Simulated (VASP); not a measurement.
Write the native input for VASP 6.6.1 that does the following.

```yaml
Task: single point
Functional: r2SCAN
Potentials_or_basis: VASP PAW PBE potentials, release 64 (Hf_pv)
Cutoff: 520 eV
k_mesh: 20 × 20 × 20
Occupations: gaussian, width 0.15 eV
Spin: no spin polarisation
Dipole_correction: no
Further_INCAR_settings: ALGO = Normal; EDIFF = 1e-06; NBANDS = 11
```

Crystal: Hf.

```xyz
1
Lattice="-0.9551 1.9102 1.9102 1.9102 -0.9551 1.9102 1.9102 1.9102 -0.9551" Properties=species:S:1:pos:R:3 pbc="T T T"
Hf    0.0000    0.0000    0.0000
```

This isn't the form of Hf at room conditions, which is hcp.

This cell differs from its parent crystal: ratio of the length along [111] to the lengths across it x 2.0, volume and fractional coordinates fixed.

These files were run (other wordings do the same):

POSCAR

```
Hf
1.0
   -0.9550862996      1.9101725992      1.9101725992
    1.9101725992     -0.9550862996      1.9101725992
    1.9101725992      1.9101725992     -0.9550862996
Hf
1
Direct
    0.0000000000      0.0000000000      0.0000000000
```

INCAR.step1

```
ALGO = Normal
EDIFF = 1E-4
ENCUT = 520
GGA = PE
ISMEAR = 0
LASPH = T
LCHARG = F
LREAL = F
LWAVE = T
NBANDS = 11
NELM = 80
PREC = Accurate
SIGMA = 0.15
```

INCAR.step2

```
ALGO = Normal
EDIFF = 1E-6
ENCUT = 520
ISIF = 2
ISMEAR = 0
ISTART = 1
LASPH = T
LCHARG = F
LMIXTAU = T
LREAL = F
LWAVE = F
METAGGA = R2SCAN
NBANDS = 11
NELM = 80
PREC = Accurate
SIGMA = 0.15
```

KPOINTS

```
k-points
0
Gamma
  20 20 20
```

Potentials or basis: VASP PAW PBE potentials, release 64 (Hf_pv).

Command:

```sh
$ cat potpaw_PBE.64/Hf_pv/POTCAR > POTCAR
$ cp INCAR.step1 INCAR
$ mpirun -np 1 vasp_std > vasp.out
$ cp INCAR.step2 INCAR
$ mpirun -np 1 vasp_std > vasp.out
```

It gave:

| Property | Result |
| --- | --- |
| Pressure | 2.3 GPa |
| Band gap on the k mesh | zero (bands 5 and 6 overlap by 2.64 eV) |

Caveat: the PAW data sets were made with another functional, which shifts forces and pressure a little; spin-orbit coupling is left out, which moves the levels of the heavy elements.

It took 7.8 min on 1 thread of Intel Xeon 8259CL, with other jobs on the host, peak memory 0.17 GiB.
